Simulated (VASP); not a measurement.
Wanted: the native input for a VASP 6.6.1 run.

| Quantity | Value |
| --- | --- |
| Task | single point |
| Functional | PBE |
| Potentials or basis | VASP PAW PBE potentials, release 64 (Mn_pv, O) |
| Cutoff | 520 eV |
| k mesh | 18 × 18 × 18 |
| Occupations | gaussian, width 0.15 eV |
| Spin | collinear spin, ferromagnetic start |
| Starting moments | [4.46, 0.26] μB |
| Dipole correction | no |
| Further INCAR settings | ALGO = Normal; EDIFF = 1e-07; NBANDS = 20 |

The structure of MnO lies in POSCAR:

```
MnO
1.0
    0.0000000000      2.2220000000      2.2220000000
    2.2220000000      0.0000000000      2.2220000000
    2.2220000000      2.2220000000      0.0000000000
Mn O
1 1
Direct
    0.0000000000      0.0000000000      0.0000000000
    0.3607744299      0.5000000000      0.5000000000
```

This cell differs from its parent crystal: all O atoms moved +0.438 Å, as atom 2 towards its neighbour atom 2 (O) at 3.142 Å.

These files were run (other wordings do the same):

INCAR

```
  ALGO = Normal
  EDIFF = 1E-7
  ENCUT = 520
  GGA = PE
  ISIF = 2
  ISMEAR = 0
  ISPIN = 2
  LASPH = True
  LCHARG = False
  LMAXMIX = 4
  LORBIT = 11
  LREAL = False
  LWAVE = False
  MAGMOM = 4.46 0.26
  NBANDS = 20
  NELM = 150
  PREC = Accurate
  SIGMA = 0.15
```

KPOINTS

```
k-points
0
Gamma
  18 18 18
```

Potentials or basis: VASP PAW PBE potentials, release 64 (Mn_pv, O).

Launch:

```sh
$ cat potpaw_PBE.64/Mn_pv/POTCAR potpaw_PBE.64/O/POTCAR > POTCAR
$ mpirun -np 1 vasp_std > vasp.out
```

It gave:

- Pressure: 15.9 GPa
- Largest force: 1.707 eV/Å
- Net moment: 4.88 μB per cell
- Site moments: Mn +4.34; O +0.24 μB
- Valence electrons inside the program's atomic spheres: Mn 11.47; O 5.02

Caveat: the cell differs from its parent crystal (all O atoms moved +0.438 Å, as atom 2 towards its neighbour atom 2 (O) at 3.142 Å); the stress differs along the axes, from 6 to 21 GPa; a cell with one magnetic atom can't hold antiferromagnetic order, which such compounds often take; forces of over 1 eV/Å act on the atoms, so gaps and moduli don't describe the material at rest.

Wall time 11 min on 1 thread of AMD EPYC 7R13 Processor (Zen 3), on a shared host, peak memory 0.58 GiB.
